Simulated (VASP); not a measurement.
A run of VASP 6.6.1:

The input POSCAR:

```
Al16HO24
1.0
    2.3869660000      1.3781150000      4.3378590000
   -4.7739310000      2.7562300000      8.6757180000
    0.0000000000     -5.5124610000      8.6757180000
Al O H
16 24 1
Direct
    0.8477380000      0.4226330000      0.9278980000
    0.8519690000      0.9245070000      0.4252660000
    0.3518590000      0.6746460000      0.6757830000
    0.6460300000      0.8234690000      0.8208750000
    0.8446610000      0.9264870000      0.9243730000
    0.3556980000      0.1731670000      0.1732800000
    0.1466820000      0.0717050000      0.0726890000
    0.6655070000      0.3161480000      0.3177030000
    0.8770500000      0.4108150000      0.4341130000
    0.3541930000      0.1750180000      0.6753600000
    0.3313670000      0.6818830000      0.1614230000
    0.1512600000      0.0673870000      0.5758380000
    0.1396610000      0.5703710000      0.0691620000
    0.6459500000      0.3216710000      0.8230420000
    0.6413770000      0.8273790000      0.3252220000
    0.1306430000      0.5748810000      0.5839200000
    0.5557140000      0.9712770000      0.6232550000
    0.7467230000      0.7216730000      0.5277940000
    0.2431520000      0.7756760000      0.9680510000
    0.9404730000      0.6222910000      0.7798140000
    0.4432810000      0.5249560000      0.8735880000
    0.9490120000      0.1203160000      0.2759720000
    0.7488520000      0.2209700000      0.0266430000
    0.4425210000      0.0281520000      0.3740170000
    0.9440470000      0.1242760000      0.7745260000
    0.9214320000      0.6230650000      0.2800840000
    0.7535200000      0.2242060000      0.5244460000
    0.7387930000      0.7198250000      0.0282340000
    0.0521750000      0.8726470000      0.7218970000
    0.5444760000      0.4710860000      0.1275200000
    0.2670990000      0.2774550000      0.4699250000
    0.0487580000      0.3732960000      0.2237400000
    0.5547770000      0.4704690000      0.6225540000
    0.5547580000      0.9694760000      0.1243910000
    0.4419230000      0.0259460000      0.8739660000
    0.4273470000      0.5478520000      0.3670380000
    0.0548720000      0.3742980000      0.7199540000
    0.0517390000      0.8727510000      0.2197140000
    0.2470850000      0.2762950000      0.9722350000
    0.2478050000      0.7764370000      0.4721560000
    0.5510150000      0.6245620000      0.3179750000
```

Contents of INCAR.step1:

```
ALGO = Normal
EDIFF = 1E-5
ENCUT = 520
GGA = PE
GGA_COMPAT = F
ISIF = 2
ISMEAR = -1
ISYM = 0
LASPH = T
LCHARG = F
LREAL = Auto
LWAVE = T
NBANDS = 122
NELECT = 192.0
NELM = 120
PREC = Accurate
SIGMA = 0.05
```

Contents of INCAR.step2:

```
ALGO = Normal
EDIFF = 1E-6
ENCUT = 520
GGA = PE
GGA_COMPAT = F
HFSCREEN = 0.2079
ISIF = 2
ISMEAR = -1
ISTART = 1
ISYM = 0
LASPH = T
LCHARG = F
LHFCALC = T
LREAL = Auto
LWAVE = F
NBANDS = 122
NELECT = 192.0
NELM = 120
PREC = Accurate
PRECFOCK = Fast
SIGMA = 0.05
```

Contents of KPOINTS:

```
Automatic mesh
0
Gamma
  1 1 1
  0.25 0.25 0.25
```

Potentials or basis: VASP PAW PBE potentials, release 64 (Al, O, H).

The run is started by

```sh
$ cat potpaw_PBE.64/Al/POTCAR potpaw_PBE.64/O/POTCAR potpaw_PBE.64/H/POTCAR > POTCAR
$ cp INCAR.step1 INCAR
$ mpirun -np 1 vasp_std > vasp.out
$ cp INCAR.step2 INCAR
$ mpirun -np 1 vasp_std > vasp.out
```

Hardware: 1 thread of AMD EPYC 7R13 Processor (Zen 3), on a shared host.

Task: Estimate the wall time of this run.

Result: It took 12 min on 1 thread of AMD EPYC 7R13 Processor (Zen 3), with other jobs on the host, peak memory 0.73 GiB. Counts: k points 1.
